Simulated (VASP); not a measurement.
Write the native input for VASP 6.6.1 that does the following.

```
Task                   : single point
Functional             : PBE
Potentials or basis    : VASP PAW PBE potentials, release 64 (Sr_sv)
Cutoff                 : 520 eV
k mesh                 : 13 × 13 × 13, shifted
Occupations            : tetrahedron
Spin                   : no spin polarisation
Dipole correction      : no
Further INCAR settings : ALGO = Normal; EDIFF = 1e-07; NBANDS = 11; ISYM = 0
```

The structure of Sr lies in POSCAR:

```
Sr
1.0
    0.0000000000      2.1340242794      2.1340242794
    2.1340242794      0.0000000000      2.1340242794
    2.1340242794      2.1340242794      0.0000000000
Sr
1
Direct
    0.0000000000      0.0000000000      0.0000000000
```

These files were run (other wordings do the same):

INCAR

```
SYSTEM = Sr
PREC = Accurate
ENCUT = 520
EDIFF = 1E-7
ISMEAR = -4
SIGMA = 0.1
LREAL = .False.
LASPH = .True.
NELM = 100
ALGO = Normal
ISIF = 2
LWAVE = .False.
LCHARG = .False.
GGA = PE
NBANDS = 11
ISYM = 0
```

KPOINTS

```
Automatic mesh
0
Gamma
  13 13 13
  0.5 0.5 0.5
```

Potentials or basis: VASP PAW PBE potentials, release 64 (Sr_sv).

Command:

```sh
$ cat potpaw_PBE.64/Sr_sv/POTCAR > POTCAR
$ mpirun -np 1 vasp_std > vasp.out
```

It gave:

```json
{
 "Pressure": "52.9 GPa",
 "Band gap on the k mesh": "zero (bands 5 and 6 overlap by 2.61 eV)"
}
```

Caveat: the cell stands under pressure; tetrahedron occupations give inexact forces and stress in metals.

Run time: 7.7 min on 1 thread of Intel(R) Xeon(R) Processor (Emerald Rapids) (shared host), peak memory 1 GiB.
